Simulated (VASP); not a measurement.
# Cd2TeSe5 (C2/m) in VASP: single point with PBE

Aim: the single point of Cd2TeSe5 with PBE.

All numbers are computed with VASP 6.6.1; they aren't measurements. Logs are shortened: lines on timing, memory, paths and dates and some standing lists are left out, and cuts for length are marked.

### Step 1. The cell of the first run

Symmetry: C2/m, No. 12, monoclinic system. Conventional cell: a = 8.314 Å, b = 5.695 Å, c = 8.384 Å, α = 90.00°, β = 94.50°, γ = 90.00°. Cd (site symmetry m) has 5 Se at 2.78 to 2.96 Å and 1 Te at 3.17 Å within 3.7 Å. Within 3.8 Å of Te (site symmetry 2/m) lie 4 Se at 2.85 to 2.92 Å and 2 Cd at 3.17 Å. Within 3.6 Å of Se (site symmetry 2/m) lie 4 Se at 2.72 to 2.85 Å and 2 Cd at 2.89 Å. Se (site symmetry 2/m) has 2 Cd at 2.78 Å and 2 Te at 2.85 Å and 2 Se at 3.41 Å within 3.7 Å. Within 3.7 Å of Se (site symmetry 2/m) lie 4 Se at 2.79 to 2.85 Å and 2 Cd at 2.96 Å. Within 3.6 Å of Se (site symmetry m) lie 3 Se at 2.72 to 3.41 Å and 2 Cd at 2.86 Å and 1 Te at 2.92 Å.

### Step 2. Single point, PBE

The input, INCAR:

```
SYSTEM = Cd2TeSe5
PREC = Accurate ; ENCUT = 500
EDIFF = 1E-6 ; ISMEAR = 0
SIGMA = 0.2 ; LREAL = .FALSE.
LASPH = .TRUE. ; NELM = 120
ALGO = Normal ; ISIF = 2
LWAVE = .FALSE. ; LCHARG = .FALSE.
GGA = PE ; NBANDS = 40
GGA_COMPAT = .FALSE.
```

The input, KPOINTS:

```
regular mesh
0
G
  6 6 4
  0 0 0
```

The input, POSCAR:

```
Cd2TeSe5
1.0
    4.1528255474     -2.8474505866      0.1823856232
    4.1528255474      2.8474505866      0.1823856232
    0.2910221632      0.0000000000      8.3787003693
Cd Te Se
2 1 5
Direct
    0.2640523051      0.2640523051      0.2537820110
    0.7359476949      0.7359476949      0.7462179890
    1.0000000000      0.0000000000      0.0000000000
    1.0000000000      1.0000000000      0.5000000000
    0.5000000000      0.5000000000      0.0000000000
    0.5000000000      0.5000000000      0.5000000000
    0.2277086143      0.2277086143      0.7161952559
    0.7722913857      0.7722913857      0.2838047441
```

Potentials or basis: VASP PAW PBE potentials, release 64 (Cd, Te, Se).

Command:

```
> cat potpaw_PBE.64/Cd/POTCAR potpaw_PBE.64/Te/POTCAR potpaw_PBE.64/Se/POTCAR > POTCAR
> mpirun -np 1 vasp_std > vasp.out
```

OUTCAR:

```text
SYSTEM = Cd2TeSe5
   PREC = Accurate
   ENCUT = 500
   EDIFF = 1E-6
   ISMEAR = 0
   LREAL = .FALSE.
   LASPH = .TRUE.
   NELM = 120
   ISIF = 2
   GGA = PE

 ion  position               nearest neighbor table
   1  0.264  0.264  0.254-   5 2.78   8 2.86   8 2.86   4 2.89   6 2.96   3 3.17
   2  0.736  0.736  0.746-   5 2.78   7 2.86   7 2.86   4 2.89   6 2.96   3 3.17
   3  0.000  0.000  0.000-   5 2.85   5 2.85   7 2.92   8 2.92   1 3.17   2 3.17
   4  0.000  0.000  0.500-   7 2.72   8 2.72   1 2.89   2 2.89
   5  0.500  0.500  0.000-   1 2.78   2 2.78   3 2.85   3 2.85
   6  0.500  0.500  0.500-   7 2.79   8 2.79   1 2.96   2 2.96
   7  0.228  0.228  0.716-   4 2.72   6 2.79   2 2.86   2 2.86   3 2.92
   8  0.772  0.772  0.284-   4 2.72   6 2.79   1 2.86   1 2.86   3 2.92

  LATTYP: Found a base centered monoclinic cell.
 ALAT       =     8.3136573282
 B/A-ratio  =     0.6850055214
 C/A-ratio  =     1.0084313839
 COS(beta)  =    -0.0785289106

  Lattice vectors:

 A1 = (  -4.1528255474,   2.8474505866,  -0.1823856232)
 A2 = (  -4.1528255474,  -2.8474505866,  -0.1823856232)
 A3 = (   0.2910221632,   0.0000000000,   8.3787003693)

Analysis of symmetry for initial positions (statically):
=====================================================================
 Subroutine PRICEL returns:
 Original cell was already a primitive cell.

 Routine SETGRP: Setting up the symmetry group for a
 base centered monoclinic supercell.

 Subroutine GETGRP returns: Found  4 space group operations
 (whereof  4 operations were pure point group operations)
 out of a pool of  4 trial point group operations.

The static configuration has the point symmetry C_2h.

Analysis of symmetry for dynamics (positions and initial velocities):
=====================================================================
 Subroutine PRICEL returns:
 Original cell was already a primitive cell.

 Routine SETGRP: Setting up the symmetry group for a
 base centered monoclinic supercell.

 Subroutine GETGRP returns: Found  4 space group operations
 (whereof  4 operations were pure point group operations)
 out of a pool of  4 trial point group operations.

The dynamic configuration has the point symmetry C_2h.

 Subroutine INISYM returns: Found  4 space group operations
 (whereof  4 operations are pure point group operations),
 and found     1 'primitive' translations

----------------------------------------------------------------------------------------

                                     Primitive cell

  volume of cell :     197.8534

  direct lattice vectors                    reciprocal lattice vectors
     4.152825547 -2.847450587  0.182385623     0.120583897 -0.175595672 -0.004188309
     4.152825547  2.847450587  0.182385623     0.120583897  0.175595672 -0.004188309
     0.291022163  0.000000000  8.378700369    -0.005249685  0.000000000  0.119532592

  length of vectors
     5.038571165  5.038571165  8.383752965     0.213053651  0.213053651  0.119647816

  position of ions in fractional coordinates (direct lattice)
     0.264052305  0.264052305  0.253782011
     0.735947695  0.735947695  0.746217989
     0.000000000  0.000000000  0.000000000
     1.000000000  1.000000000  0.500000000
     0.500000000  0.500000000  0.000000000
     0.500000000  0.500000000  0.500000000
     0.227708614  0.227708614  0.716195256
     0.772291386  0.772291386  0.283804744

  ion indices of the primitive-cell ions
   primitive index   ion index
                 1           1
                 2           2
                 3           3
                 4           4
                 5           5
                 6           6
                 7           7
                 8           8

----------------------------------------------------------------------------------------

 KPOINTS: regular mesh

Automatic generation of k-mesh.
 Grid dimensions read from file:
 generate k-points for:    6    6    4

 Generating k-lattice:

  Cartesian coordinates                     Fractional coordinates (reciprocal lattice)
     0.020097316 -0.029265945 -0.000698052     0.166666667 -0.000000000  0.000000000
     0.020097316  0.029265945 -0.000698052    -0.000000000  0.166666667  0.000000000
    -0.001312421  0.000000000  0.029883148     0.000000000  0.000000000  0.250000000

  Length of vectors
     0.035508942  0.035508942  0.029911954

  Shift w.r.t. Gamma in fractional coordinates (k-lattice)
     0.000000000  0.000000000  0.000000000

 Subroutine IBZKPT returns following result:
 ===========================================

 Found     47 irreducible k-points:

 Following reciprocal coordinates:
            Coordinates               Weight
  0.000000  0.000000  0.000000      1.000000
  0.166667 -0.000000 -0.000000      4.000000
  0.333333 -0.000000 -0.000000      4.000000
  0.500000  0.000000 -0.000000      2.000000
  0.166667  0.166667 -0.000000      2.000000
  0.333333  0.166667 -0.000000      4.000000
[... 16 lines left out ...]
 -0.333333  0.166667  0.250000      4.000000
 -0.166667  0.166667  0.250000      4.000000
 [... further k-points ...]
   k-points           NKPTS =     47   k-points in BZ     NKDIM =     47   number of bands    NBANDS=     40
   number of dos      NEDOS =    301   number of ions     NIONS =      8
   total plane-waves  NPLWV = 102400
   dimension x,y,z NGX =    40 NGY =   40 NGZ =   64
   dimension x,y,z NGXF=    80 NGYF=   80 NGZF=  128
   ions per type =               2   1   5
   NGX,Y,Z   is equivalent  to a cutoff of  13.20, 13.20, 12.69 a.u.
   NGXF,Y,Z  is equivalent  to a cutoff of  26.40, 26.40, 25.38 a.u.
 SYSTEM =  Cd2TeSe5
   PREC   = accura    normal or accurate (medium, high low for compatibility)
   ISTART =      0    job   : 0-new  1-cont  2-samecut
   ICHARG =      2    charge: 1-file 2-atom 10-const
   ISPIN  =      1    spin polarized calculation?
   LNONCOLLINEAR =      F non collinear calculations
   LSORBIT =      F    spin-orbit coupling
   LASPH  =      T    aspherical Exc in radial PAW
   ENCUT  =  500.0 eV  36.75 Ry    6.06 a.u.   9.19  9.19 15.29*2*pi/ulx,y,z
   NELM   =    120;   NELMIN=  2; NELMDL= -5     # of ELM steps
   EDIFF  = 0.1E-05   stopping-criterion for ELM
   LREAL  =      F    real-space projection
   EDIFFG = 0.1E-04   stopping-criterion for IOM
   NSW    =      0    number of steps for IOM
   IBRION =     -1    ionic relax: 0-MD 1-quasi-New 2-CG
   NFREE  =      0    steps in history (QN), initial steepest desc. (CG)
   ISIF   =      2    stress and relaxation
   ISYM   =      2    0-nonsym 1-usesym 2-fastsym
   POTIM  = 0.5000    time-step for ionic-motion
   TEBEG  =    0.0;   TEEND  =   0.0 temperature during run
   PSTRESS=    0.0 pullay stress
   NELECT =      60.0000    total number of electrons
   NUPDOWN=      -1.0000    fix difference up-down
   EMIN   =  10.00;   EMAX   =-10.00  energy-range for DOS
   EFERMI =   0.00;   METHOD = LEGACY
   ISMEAR =     0;   SIGMA  =   0.20  broadening in eV -4-tet -1-fermi 0-gaus
   EFERMI_NEDOS =   21; number of points for ismear=-14 and -15
   IALGO  =     38    algorithm
   IMIX   =      4    mixing-type and parameters
     AMIX     =   0.40;   BMIX     =  1.00
     AMIX_MAG =   1.60;   BMIX_MAG =  1.00
  volume/ion in A,a.u.               =      24.73       166.90
  Fermi-wavevector in a.u.,A,eV,Ry     =   1.099877  2.078466 16.459364  1.209729
  Thomas-Fermi vector in A             =   2.236279
   LORBIT       =      0    0 simple, 1 ext, 2 COOP (PROOUT), +10 PAW based schemes
   GGA     = PE    functional components
   LHFCALC =     F    Hartree Fock is set to
   AEXX    =    0.0000 exact exchange contribution
   IVDW    =     0    specifies the selected vdW correction
   LEPSILON=     F    determine dielectric tensor
   LRPA    =     F    only Hartree local field effects (RPA)
 non-spin polarized calculation
 Gauss-broadening in eV      SIGMA  =   0.20
  energy-cutoff  :      500.00
  volume of cell :      197.85
 maximum number of plane-waves:      5047
 NGX is ok and might be reduce to    40
   NGX = 19   NGY = 19   NGZ = 31

 number of electron      59.9999999 magnetization

 Free energy of the ion-electron system (eV)
  ---------------------------------------------------
  ext. energy  EPLUGINS =         0.00000000
  ---------------------------------------------------
  free energy    TOTEN  =       -23.31722666 eV

  energy without entropy =      -23.25098020  energy(sigma->0) =      -23.28410343

 E-fermi :   3.8743     XC(G=0):  -9.7740

 val. band max:        3.8672294973   @ k =   0.3333  -0.0000   0.2500
 cond. band min:       3.8797322960   @ k =   0.0000   0.0000   0.2500
 fundamental gap:      0.0125027987
 Fermi energy:         3.8743163060

 k-point     1 :       0.0000    0.0000    0.0000
  band No.  band energies     occupation
      1     -11.0573      2.00000
      2      -9.5434      2.00000
      3      -9.2777      2.00000
      4      -8.1679      2.00000
      5      -8.0529      2.00000
      6      -6.2435      2.00000
[... 32 lines left out ...]
     39       7.8563      0.00000
     40       7.9079      0.00000

 k-point     2 :       0.1667   -0.0000   -0.0000
  band No.  band energies     occupation
      1     -10.9382      2.00000
      2      -9.4440      2.00000
      3      -9.3048      2.00000
      4      -8.2939      2.00000
      5      -8.1038      2.00000
      6      -6.4984      2.00000
[... 32 lines left out ...]
     39       8.1534      0.00000
     40       8.3598      0.00000

 k-point     3 :       0.3333   -0.0000   -0.0000
  band No.  band energies     occupation
      1     -10.6029      2.00000
      2      -9.5578      2.00000
      3      -9.1491      2.00000
      4      -8.4418      2.00000
      5      -8.2674      2.00000
      6      -6.9713      2.00000
[... 853 lines left out ...]
  band No.  band energies     occupation
      1     -10.3560      2.00000
      2      -9.5898      2.00000
      3      -9.1226      2.00000
      4      -8.8125      2.00000
      5      -8.0502      2.00000
      6      -7.2246      2.00000
[... 32 lines left out ...]
     39       8.7608      0.00000
     40       9.3156      0.00000

 k-point    24 :      -0.1667    0.1667    0.2500
  band No.  band energies     occupation
      1     -10.7134      2.00000
      2      -9.5399      2.00000
      3      -8.8473      2.00000
      4      -8.8112      2.00000
      5      -8.1049      2.00000
      6      -6.9512      2.00000
[... 32 lines left out ...]
     39       8.6974      0.00000
     40       9.1738      0.00000

 [... further k-points ...]

------------------------ aborting loop because EDIFF is reached ----------------------------------------

  FORCE on cell =-STRESS in cart. coord.  units (eV):
  Direction    XX          YY          ZZ          XY          YZ          ZX
  --------------------------------------------------------------------------------------
  -------------------------------------------------------------------------------------
  Total        0.3303543      0.2717588      0.2593832      0.0000000      0.0000000     -0.3686229
  in kB        2.6751432      2.2006481      2.1004335      0.0000000      0.0000000     -2.9850345
  external PRESSURE =       2.3254083 kB  Pullay stress =       0.0000000 kB

 VOLUME and BASIS-vectors are now :
 -----------------------------------------------------------------------------
  energy-cutoff  :      500.00
  volume of cell :      197.85
      direct lattice vectors                 reciprocal lattice vectors
     4.152825547 -2.847450587  0.182385623     0.120583897 -0.175595672 -0.004188309
     4.152825547  2.847450587  0.182385623     0.120583897  0.175595672 -0.004188309
     0.291022163  0.000000000  8.378700369    -0.005249685  0.000000000  0.119532592

 POSITION                                       TOTAL-FORCE (eV/Angst)
 -----------------------------------------------------------------------------------
      2.26698      0.00000      2.22268        -0.000443     -0.000000     -0.094095
      6.32969      0.00000      6.52079         0.000443     -0.000000      0.094095
      0.00000      0.00000      0.00000         0.000000     -0.000000      0.000000
      0.14551      0.00000      4.18935         0.000000     -0.000000     -0.000000
      4.15283      0.00000      0.18239         0.000000      0.000000      0.000000
      4.29834      0.00000      4.37174         0.000000     -0.000000     -0.000000
      2.09970      0.00000      6.08385         0.000379     -0.000000      0.062666
      6.49698      0.00000      2.65962        -0.000379     -0.000000     -0.062666
 -----------------------------------------------------------------------------------
    total drift:                               -0.000000     -0.000000      0.000000

  FREE ENERGIE OF THE ION-ELECTRON SYSTEM (eV)
  ---------------------------------------------------
  free  energy   TOTEN  =       -23.3172266552 eV

  energy  without entropy=      -23.2509801985  energy(sigma->0) =      -23.28410343
```

Run time: 6.4 min. Hardware: 1 thread of Oxide Virtual Turin-like, shared host; peak memory 0.47 GiB.

What came out:

- Free energy: -23.3172 eV
- Pressure: 0.2 GPa
- Largest force: 0.094 eV/Å
- Band gap on the k mesh: zero (bands 30 and 31 overlap by 1.89 eV)

Forces in eV/Å, atoms in the order of the input:
```
Cd   0.000  0.000 -0.094
Cd   0.000  0.000  0.094
Te   0.000  0.000  0.000
Se   0.000  0.000  0.000
Se   0.000  0.000  0.000
Se   0.000  0.000  0.000
Se   0.000  0.000  0.063
Se   0.000  0.000 -0.063
```

Levels at points of the mesh, in eV from the Fermi level:
| k point | band 27 | band 28 | band 29 | band 30 | band 31 | band 32 | band 33 | band 34 |
| --- | --- | --- | --- | --- | --- | --- | --- | --- |
| (0.00, 0.00, 0.00) | -1.85 | -1.77 | -1.28 | -1.08 | -0.19 | 1.91 | 2.58 | 2.99 |
| (0.50, 0.00, 0.00) | -1.42 | -1.30 | -1.09 | -0.87 | -0.25 | 1.30 | 1.30 | 1.61 |
| (0.50, 0.50, 0.00) | -1.76 | -1.46 | -1.13 | -0.67 | 0.18 | 2.32 | 2.72 | 3.02 |
| (0.00, 0.00, 0.50) | -2.07 | -1.71 | -0.31 | 0.68 | 0.73 | 1.09 | 1.46 | 1.51 |
| (0.50, 0.00, 0.50) | -1.74 | -1.41 | -0.98 | -0.96 | -0.50 | -0.22 | 2.14 | 3.11 |
| (0.50, 0.50, 0.50) | -1.67 | -0.62 | 0.01 | 1.01 | 1.04 | 1.62 | 1.82 | 2.02 |

Caveat: spin-orbit coupling is left out, which moves the levels of the heavy elements.
